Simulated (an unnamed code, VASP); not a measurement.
## One calculation of LiCl, two programs

```
Li Cl
1.0
     4.05486    0.00000    0.00000
     0.00000    5.17917    0.00000
    -1.23773    0.00000    4.03085
Li Cl
2 2
Direct
  0.41675 0.25000 0.66667
  0.41675 0.75000 0.66667
  0.66963 0.50000 0.66963
  0.92521 0.00000 0.11810
```

Alike in both runs: task relaxation of cell and atoms; functional PBE; k mesh 4 × 4 × 4; occupations gaussian, width 0.1 eV; no spin polarisation.

```csv
,VASP,unnamed code
version,VASP 6.6.1,unnamed code
potentials or method,"VASP PAW PBE potentials, release 64 (Li_sv, Cl), cutoff 600 eV","scalar-relativistic, plane waves, PAW"
valence electrons in the cell,20,20
```

The unnamed code gave:

| Quantity | Value |
| --- | --- |
| gap on the k mesh at the Fermi level, each at its own relaxed structure (eV) | 6.21 |
| relaxed volume (Å³/atom) | 17.10 |
| relaxed cell length with the largest relative difference (Å) | 3.607 |

Problem. Which values does VASP return?

Solution. gap on the k mesh at the Fermi level, each at its own relaxed structure (eV): 6.22; relaxed volume (Å³/atom): 17.06; relaxed cell length with the largest relative difference (Å): 3.599.

Noted on VASP's run: the cutoff is short for stress, so the pressure is rough; the volume moved by over 15 %.

Time and hardware:

|  | VASP | unnamed code |
| --- | --- | --- |
| wall time | not given | 45 s |
| run on | 1 core | 1 thread |
| processor | Intel Xeon 6975P-C (Granite Rapids) | Arm Neoverse V1 |
| launch command | `mpirun -np 1 vasp_std > vasp.out` | `dft run input.yaml --threads 1 --pin off --max-ram 2560MiB --backend cpu --events-out ev --progress --plain --runs-dir out` |

Each run was timed once on a shared host, so it is rough. The unnamed code's time covers its whole relaxation, of 9 steps. The unnamed code was a development build. These times show the scale of the cost.
